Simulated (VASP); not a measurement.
A run of VASP 6.6.1 is set up as follows.

INCAR

```
PREC = Accurate
ENCUT = 520
EDIFF = 1E-6
ISMEAR = 0
SIGMA = 0.1
LREAL = False
LASPH = True
NELM = 100
ALGO = Normal
ISIF = 2
LWAVE = False
LCHARG = False
GGA = PS
NBANDS = 12
```

The input KPOINTS:

```
Automatic mesh
0
Gamma
  6 6 6
```

File POSCAR:

```
Hg
1.0
   -1.8767364354      1.8767364354      1.9168448550
    1.8767364354     -1.8767364354      1.9168448550
    1.8767364354      1.8767364354     -1.9168448550
Hg
1
Direct
    0.5000000000      0.5000000000      0.0000000000
```

Potentials or basis: VASP PAW PBE potentials, release 64 (Hg).

The run is started by

```sh
$ cat potpaw_PBE.64/Hg/POTCAR > POTCAR
$ mpirun -np 1 vasp_std > vasp.out
```

Problem. Predict the band gap on the k mesh.

Solution. Zero (bands 6 and 7 overlap by 3.19 eV).

Problem. Predict the pressure.

Solution. -2.9 GPa.

Stress tensor (GPa, compression positive):
```
-3.12  0.00  0.00
 0.00 -3.12  0.00
 0.00  0.00 -2.48
```

Caveat: the k points lie up to 0.39 Å⁻¹ apart, too coarse for converged energies and pressures of a metal; the PAW data sets were made with another functional, which shifts forces and pressure a little; spin-orbit coupling is left out, which moves the levels of the heavy elements.

The PBEsol single point behind this took 3.9 s (wall time) on one MPI rank of AMD EPYC 9R45 (Zen 5). The host was shared, so the time is rough.
